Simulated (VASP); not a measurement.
Write the native input for VASP 6.6.1 that does the following.

* Task: single point
* Functional: PBE
* Dispersion: D3(BJ)
* Potentials or basis: VASP PAW PBE potentials, release 64 (Ga_d, Sb)
* Cutoff: 400 eV
* k mesh: 6 × 6 × 1
* Occupations: gaussian, width 0.05 eV
* Spin: no spin polarisation
* Dipole correction: yes
* Further INCAR settings: ALGO = Normal; EDIFF = 1e-06; NBANDS = 26; NELMDL = -8

The structure of GaSb lies in POSCAR:

```
GaSb
1.0
    4.3491655207      0.0000000000      0.0000000000
   -2.1745827604      3.7664878262      0.0000000000
    0.0000000000      0.0000000000     18.9102906451
Ga Sb
2 2
Direct
    0.3333333333      0.6666666667      0.2752546442
    1.0000000000      0.0000000000      0.5610855404
    0.6666666667      0.3333333333      0.2379656709
    0.6666666667      0.3333333333      0.5237965671
```

This cell differs from its parent crystal: layers slid over each other.

The input as run:

INCAR

```
SYSTEM = GaSb
PREC = Accurate
ENCUT = 400
EDIFF = 1E-6
ISMEAR = 0
SIGMA = 0.05
LREAL = .FALSE.
LASPH = .TRUE.
NELM = 120
ALGO = Normal
ISIF = 2
LWAVE = .FALSE.
LCHARG = .FALSE.
LDIPOL = .TRUE.
IDIPOL = 3
DIPOL = 0.5 0.5 0.400
GGA = PE
IVDW = 12
NBANDS = 26
GGA_COMPAT = .FALSE.
NELMDL = -8
```

KPOINTS

```
Automatic mesh
0
G
  6 6 1
  0 0 0
```

Potentials or basis: VASP PAW PBE potentials, release 64 (Ga_d, Sb).

Run with:

```console
$ cat potpaw_PBE.64/Ga_d/POTCAR potpaw_PBE.64/Sb/POTCAR > POTCAR
$ mpirun -np 1 vasp_std > vasp.out
```

Results of the run:

```yaml
Largest_force: 0.094 eV/Å
Band_gap_on_the_k_mesh: 0.48 eV (least direct gap 0.49 eV)
Dispersion_energy_per_atom: -0.169 eV
```

Caveat: the cell differs from its parent crystal (layers slid over each other); semilocal functionals underestimate gaps, and a narrow one can read as zero; spin-orbit coupling is left out, which moves the levels of the heavy elements.

Wall time 71 s on 1 thread of Intel(R) Xeon(R) Processor (Emerald Rapids), with other jobs on the host, peak memory 0.3 GiB.
